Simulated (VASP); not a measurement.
# Ag (Fm-3m) in VASP: single point with PBE

Aim: the single point of Ag with PBE.

All numbers are computed with VASP 6.6.1; they aren't measurements. Logs are shortened: lines on timing, memory, paths and dates and some standing lists are left out, and cuts for length are marked.

### Step 1. The cell of the first run

It takes space group Fm-3m (No. 225, cubic). The conventional cell has a = 4.148 Å, b = 4.148 Å, c = 4.148 Å, α = 90.00°, β = 90.00°, γ = 90.00°. Ag (site symmetry m-3m) has 12 Ag at 2.93 Å within 3.9 Å.

### Step 2. Single point, PBE

File INCAR:

```
SYSTEM = Ag
PREC = Accurate
ENCUT = 500
EDIFF = 1E-6
ISMEAR = 0
SIGMA = 0.1
LREAL = .FALSE.
LASPH = .TRUE.
NELM = 120
ALGO = Normal
ISIF = 2
LWAVE = .FALSE.
LCHARG = .TRUE.
GGA = PE
LELF = .TRUE.
LVHAR = .TRUE.
NBANDS = 12
GGA_COMPAT = .FALSE.
```

File KPOINTS:

```
Automatic mesh
0
G
  18 18 18
  0 0 0
```

File POSCAR:

```
Ag
1.0
    0.0000000000      2.0740987792      2.0740987792
    2.0740987792      0.0000000000      2.0740987792
    2.0740987792      2.0740987792      0.0000000000
Ag
1
Direct
    0.0000000000      0.0000000000      0.0000000000
```

Potentials or basis: VASP PAW PBE potentials, release 64 (Ag).

Started as:

```console
> cat potpaw_PBE.64/Ag/POTCAR > POTCAR
> mpirun -np 1 vasp_std > vasp.out
```

OUTCAR:

```text
SYSTEM = Ag
   PREC = Accurate
   ENCUT = 500
   EDIFF = 1E-6
   ISMEAR = 0
   LREAL = .FALSE.
   LASPH = .TRUE.
   NELM = 120
   ISIF = 2
   GGA = PE

 ion  position               nearest neighbor table
   1  0.000  0.000  0.000-

  LATTYP: Found a face centered cubic cell.
 ALAT       =     4.1481975584

  Lattice vectors:

 A1 = (   0.0000000000,   2.0740987792,   2.0740987792)
 A2 = (   2.0740987792,   0.0000000000,   2.0740987792)
 A3 = (   2.0740987792,   2.0740987792,   0.0000000000)

Analysis of symmetry for initial positions (statically):
=====================================================================
 Subroutine PRICEL returns:
 Original cell was already a primitive cell.

 Routine SETGRP: Setting up the symmetry group for a
 face centered cubic supercell.

 Subroutine GETGRP returns: Found 48 space group operations
 (whereof 48 operations were pure point group operations)
 out of a pool of 48 trial point group operations.

The static configuration has the point symmetry O_h .

Analysis of symmetry for dynamics (positions and initial velocities):
=====================================================================
 Subroutine PRICEL returns:
 Original cell was already a primitive cell.

 Routine SETGRP: Setting up the symmetry group for a
 face centered cubic supercell.

 Subroutine GETGRP returns: Found 48 space group operations
 (whereof 48 operations were pure point group operations)
 out of a pool of 48 trial point group operations.

The dynamic configuration has the point symmetry O_h .

 Subroutine INISYM returns: Found 48 space group operations
 (whereof 48 operations are pure point group operations),
 and found     1 'primitive' translations

----------------------------------------------------------------------------------------

                                     Primitive cell

  volume of cell :      17.8451

  direct lattice vectors                    reciprocal lattice vectors
     0.000000000  2.074098779  2.074098779    -0.241068557  0.241068557  0.241068557
     2.074098779  0.000000000  2.074098779     0.241068557 -0.241068557  0.241068557
     2.074098779  2.074098779  0.000000000     0.241068557  0.241068557 -0.241068557

  length of vectors
     2.933218623  2.933218623  2.933218623     0.417542989  0.417542989  0.417542989

  position of ions in fractional coordinates (direct lattice)
     0.000000000  0.000000000  0.000000000

  ion indices of the primitive-cell ions
   primitive index   ion index
                 1           1

[... 81 lines left out ...]
   PSTRESS=    0.0 pullay stress
   NELECT =      11.0000    total number of electrons
   NUPDOWN=      -1.0000    fix difference up-down
   EMIN   =  10.00;   EMAX   =-10.00  energy-range for DOS
   EFERMI =   0.00;   METHOD = LEGACY
   ISMEAR =     0;   SIGMA  =   0.10  broadening in eV -4-tet -1-fermi 0-gaus
   EFERMI_NEDOS =   21; number of points for ismear=-14 and -15
   IALGO  =     38    algorithm
   IMIX   =      4    mixing-type and parameters
     AMIX     =   0.40;   BMIX     =  1.00
     AMIX_MAG =   1.60;   BMIX_MAG =  1.00
  volume/ion in A,a.u.               =      17.85       120.42
  Fermi-wavevector in a.u.,A,eV,Ry     =   1.393263  2.632884 26.411364  1.941180
  Thomas-Fermi vector in A             =   2.516926
   LORBIT       =      0    0 simple, 1 ext, 2 COOP (PROOUT), +10 PAW based schemes
   GGA     = PE    functional components
   LHFCALC =     F    Hartree Fock is set to
   AEXX    =    0.0000 exact exchange contribution
   IVDW    =     0    specifies the selected vdW correction
   LEPSILON=     F    determine dielectric tensor
   LRPA    =     F    only Hartree local field effects (RPA)
 non-spin polarized calculation
 Gauss-broadening in eV      SIGMA  =   0.10
  energy-cutoff  :      500.00
  volume of cell :       17.85
 maximum number of plane-waves:       467
 NGX is ok and might be reduce to    24

 number of electron      11.0000000 magnetization

 Free energy of the ion-electron system (eV)
  ---------------------------------------------------
  ext. energy  EPLUGINS =         0.00000000
  ---------------------------------------------------
  free energy    TOTEN  =        -2.72084458 eV

  energy without entropy =       -2.71975653  energy(sigma->0) =       -2.72030055

 E-fermi :   7.7818     XC(G=0): -11.9399

 val. band max:        7.7512732300   @ k =   0.5000   0.1667   0.0556
 cond. band min:       7.8908280687   @ k =   0.5000   0.3333   0.1111
 fundamental gap:      0.1395548387
 Fermi energy:         7.7817991089

 k-point     1 :       0.0000    0.0000    0.0000
  band No.  band energies     occupation
      1       0.3739      2.00000
      2       3.1662      2.00000
      3       3.1662      2.00000
      4       3.1662      2.00000
      5       4.1194      2.00000
      6       4.1194      2.00000
      7      23.7316      0.00000
      8      27.0403      0.00000
      9      27.0403      0.00000
     10      27.0403      0.00000
     11      31.7392      0.00000
     12      32.5978      0.00000
[... 331 lines left out ...]
 k-point    24 :      -0.2222    0.0556    0.0000
  band No.  band energies     occupation
      1       1.7334      2.00000
      2       3.1914      2.00000
      3       3.3932      2.00000
      4       3.4203      2.00000
      5       4.0786      2.00000
      6       4.4210      2.00000
      7      19.0300      0.00000
      8      23.7860      0.00000
      9      25.9963      0.00000
     10      28.3924      0.00000
     11      29.1475      0.00000
     12      30.0516      0.00000

 [... further k-points ...]

------------------------ aborting loop because EDIFF is reached ----------------------------------------

  FORCE on cell =-STRESS in cart. coord.  units (eV):
  Direction    XX          YY          ZZ          XY          YZ          ZX
  --------------------------------------------------------------------------------------
  -------------------------------------------------------------------------------------
  Total       -0.0150499     -0.0150499     -0.0150499     -0.0000000      0.0000000     -0.0000000
  in kB       -1.3512220     -1.3512220     -1.3512220     -0.0000000      0.0000000     -0.0000000
  external PRESSURE =      -1.3512220 kB  Pullay stress =       0.0000000 kB

 VOLUME and BASIS-vectors are now :
 -----------------------------------------------------------------------------
  energy-cutoff  :      500.00
  volume of cell :       17.85
      direct lattice vectors                 reciprocal lattice vectors
     0.000000000  2.074098779  2.074098779    -0.241068557  0.241068557  0.241068557
     2.074098779  0.000000000  2.074098779     0.241068557 -0.241068557  0.241068557
     2.074098779  2.074098779  0.000000000     0.241068557  0.241068557 -0.241068557

 POSITION                                       TOTAL-FORCE (eV/Angst)
 -----------------------------------------------------------------------------------
      0.00000      0.00000      0.00000        -0.000000     -0.000000     -0.000000
 -----------------------------------------------------------------------------------
    total drift:                               -0.000000      0.000000     -0.000000

  FREE ENERGIE OF THE ION-ELECTRON SYSTEM (eV)
  ---------------------------------------------------
  free  energy   TOTEN  =        -2.7208445769 eV

  energy  without entropy=       -2.7197565253  energy(sigma->0) =       -2.72030055
```

stdout:

```text
POSCAR found type information on POSCAR Ag
 POSCAR found :  1 types and       1 ions
 scaLAPACK will be used
 LDA part: xc-table for (Slater+PW92), standard interpolation
 POSCAR, INCAR and KPOINTS ok, starting setup
 FFT: planning ... GRIDC
 FFT: planning ... GRID_SOFT
 FFT: planning ... GRID
 WAVECAR not read
 entering main loop
```

It took 22 s on 1 thread of Intel Xeon 8481C, shared host; peak memory 0.17 GiB.

What came out:

```yaml
Free_energy: -2.7208 eV
Pressure: -0.1 GPa
Band_gap_on_the_k_mesh: zero (an odd number of electrons rules out a gap without spin polarisation)
```

The gap in the log of VASP goes by the Fermi energy; the results here count the filled bands.